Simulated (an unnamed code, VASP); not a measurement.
## SrCo3: VASP beside the unnamed code

```xyz
4
Lattice="4.0068 0.0000 0.0200 0.0000 4.0068 0.0000 0.0200 0.0000 4.0068" Properties=species:S:1:pos:R:3 pbc="T T T"
Sr    0.0000    0.0000    0.0000
Co    0.0100    2.0034    2.0034
Co    2.0034    2.0034    0.0100
Co    2.0134    0.0000    2.0134
```

Change from the starting cell: strain e5 = +0.01, atoms carried along.

Alike in both runs: task single point; functional PBE; k mesh 8 × 8 × 8; occupations gaussian, width 0.05 eV; collinear spin.

```csv
,VASP,unnamed code
version,VASP 6.6.1,unnamed code
potentials or method,"VASP PAW PBE potentials, release 64 (Sr_sv, Co)","scalar-relativistic, plane waves, PAW"
plane-wave cutoff (eV),520,420
valence electrons in the cell,37,61
```

The unnamed code gave:

- gap on the k mesh at the Fermi level (eV): none
- pressure (GPa): 0.0
- traceless stress, the component that is largest in VASP (GPa): -0.26
- net moment per atom (μB): 1.04
- size of the moment on the site where the two differ most (μB): 1.52

Estimate VASP's values.

gap on the k mesh at the Fermi level (eV): none; pressure (GPa): 0.6; traceless stress, the component that is largest in VASP (GPa): -0.29; net moment per atom (μB): 1.04; size of the moment on the site where the two differ most (μB): 1.49.

Site moments also hang on the region over which each program counts them. A gap of «none» marks a metal or a gap that the smearing closes. VASP's potentials hold 37 valence electrons a cell and the unnamed code's 61, so a difference there can come from the potentials and not from the codes.

Time and hardware:

- unnamed code: 32 s of wall time on 2 threads of an Arm Neoverse V2, started by `dft run input.yaml --threads 2 --pin off --max-ram 2662MiB --backend cpu --events-out ev --progress --plain --runs-dir out`.

Each time is that of a single run on a host shared with other jobs, which can slow it. A time includes anything else that the run computed. The unnamed code was a development build. These times show the scale of the cost.
